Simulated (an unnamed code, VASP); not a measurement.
**Two plane-wave programs on CuF**

The input POSCAR:

```
CuF
1.0
    2.8173991639      0.0000000000      0.0000000000
   -1.4086995819      2.4399392486      0.0000000000
    0.0000000000      0.0000000000      6.7876726780
Cu F
2 2
Direct
    0.3333333333      0.6666666667      0.0459865600
    0.6666666667      0.3333333333      0.5459865600
    0.3333333333      0.6666666667      0.3290134400
    0.6666666667      0.3333333333      0.8290134400
```

Contents of INCAR.step1:

```
SYSTEM = CuF
PREC = Accurate ; ENCUT = 900
ISMEAR = -1 ; SIGMA = 0.02
LREAL = .False. ; LASPH = .True.
NELM = 120 ; NBANDS = 34
GGA = PE ; ALGO = Normal
EDIFF = 1E-5 ; LWAVE = .True.
LCHARG = .False. ; GGA_COMPAT = .False.
```

File INCAR.step2:

```
SYSTEM = CuF
PREC = Accurate ; ENCUT = 900
EDIFF = 1E-6 ; ISMEAR = -1
SIGMA = 0.02 ; LREAL = .False.
LASPH = .True. ; NELM = 120
ALGO = Normal ; ISIF = 2
LWAVE = .False. ; LCHARG = .False.
METAGGA = R2SCAN ; LMIXTAU = .True.
NBANDS = 34 ; ISTART = 1
GGA_COMPAT = .False.
```

The input KPOINTS:

```
Automatic mesh
0
Gamma
  9 9 4
  0 0 0
```

Input for the unnamed code:

```yaml
crystal:
  lattice:
    - [2.8173991639, 0.0, 0.0]
    - [-1.4086995819, 2.4399392486, 0.0]
    - [0.0, 0.0, 6.787672678]
  atoms:
    - { symbol: Cu, position: [0.3333333333, 0.6666666667, 0.04598656] }
    - { symbol: Cu, position: [0.6666666667, 0.3333333333, 0.54598656] }
    - { symbol: F, position: [0.3333333333, 0.6666666667, 0.32901344] }
    - { symbol: F, position: [0.6666666667, 0.3333333333, 0.82901344] }
kpoints:
  mp_grid: { grid: [9, 9, 4] }
hamiltonian:
  xc: r2scan
scf:
  occupations: { method: fermi_dirac, width: 0.02 }
  n_extra_bands: 5
output:
  forces: true
  stress: true
  eigenvalues: true
```

Alike in both runs: task single point; functional r2SCAN; k mesh 9 × 9 × 4; occupations fermi-dirac, width 0.02 eV; no spin polarisation.

|  | VASP | unnamed code |
| --- | --- | --- |
| version | VASP 6.6.1 | unnamed code |
| potentials or method | VASP PAW PBE potentials, release 64 (Cu_sv_GW, F) | plane waves, PAW |
| plane-wave cutoff (eV) | 900 | 500 |
| valence electrons in the cell | 52 | 52 |

The unnamed code gave:

```
pressure (GPa)                                                : -3.0
traceless stress, the component that is largest in VASP (GPa) : -2.07
rms of the force components (eV/Å)                            : 0.016
```

Which values does VASP return?

Pressure (GPa): -3.5; traceless stress, the component that is largest in VASP (GPa): -2.06; rms of the force components (eV/Å): 0.002.

VASP's potentials were made for PBE, not for r2SCAN. Atom by atom the forces differ by 0.014 eV/Å (rms over components).

How long it took:

|  | unnamed code | VASP |
| --- | --- | --- |
| wall time | 6.1 s | not given |
| run on | 2 threads | 1 core |
| processor | Arm Neoverse V1 | AMD EPYC 7R43 (Zen 3) |
| launch command | `dft run input.yaml --threads 2 --pin off --max-ram 2764MiB --backend cpu --events-out ev --progress --plain --runs-dir out` | `mpirun -np 1 vasp_std > vasp.out` |

Each time is that of a single run on a shared host, so it is rough. A run may also have computed things that aren't shown. The unnamed code was a development build.
